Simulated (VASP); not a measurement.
Set up this calculation in VASP 6.6.1, as the native input.

| Quantity | Value |
| --- | --- |
| Task | single point |
| Functional | PBE |
| Potentials or basis | VASP PAW PBE potentials, release 64 (K_sv) |
| Cutoff | 500 eV |
| k mesh | 6 × 6 × 6 |
| Occupations | gaussian, width 0.1 eV |
| Spin | no spin polarisation |
| Dipole correction | no |
| Further INCAR settings | ALGO = Normal; EDIFF = 1e-06; NBANDS = 10 |

The structure of K lies in POSCAR:

```
K
1.0
   -2.6180000000      2.6180000000      2.6180000000
    2.6180000000     -2.6180000000      2.6180000000
    2.6180000000      2.6180000000     -2.6180000000
K
1
Direct
    0.0030000000      0.4330000000      0.5400000000
```

The input as run:

INCAR

```
SYSTEM = K
PREC     = Accurate       ! precision mode
ENCUT    = 500            ! plane-wave cutoff, eV
EDIFF    = 1E-6           ! SCF threshold, eV
ISMEAR   = 0              ! smearing method
SIGMA    = 0.1            ! smearing width, eV
LREAL    = .False.        ! projectors in reciprocal space
LASPH    = .True.         ! aspherical terms in the spheres
NELM     = 120            ! most SCF steps
ALGO     = Normal         ! electronic algorithm
ISIF     = 2              ! what is computed and relaxed
LWAVE    = .False.        ! write WAVECAR
LCHARG   = .True.         ! write CHGCAR
GGA      = PE             ! functional
LELF     = .True.         ! ELF
LVHAR    = .True.       
NBANDS   = 10             ! bands
GGA_COMPAT= .False.
```

KPOINTS

```
regular mesh
0
Gamma
  6 6 6
  0 0 0
```

Potentials or basis: VASP PAW PBE potentials, release 64 (K_sv).

Run with:

```bash
$ cat potpaw_PBE.64/K_sv/POTCAR > POTCAR
$ mpirun -np 1 vasp_std > vasp.out
```

It gave:

```
Pressure               : 0.1 GPa
Band gap on the k mesh : zero (an odd number of electrons rules out a gap without spin polarisation)
```

Run time: 10 s on 1 thread of AMD EPYC 7R13 Processor (Zen 3), on a shared host, peak memory 0.17 GiB.
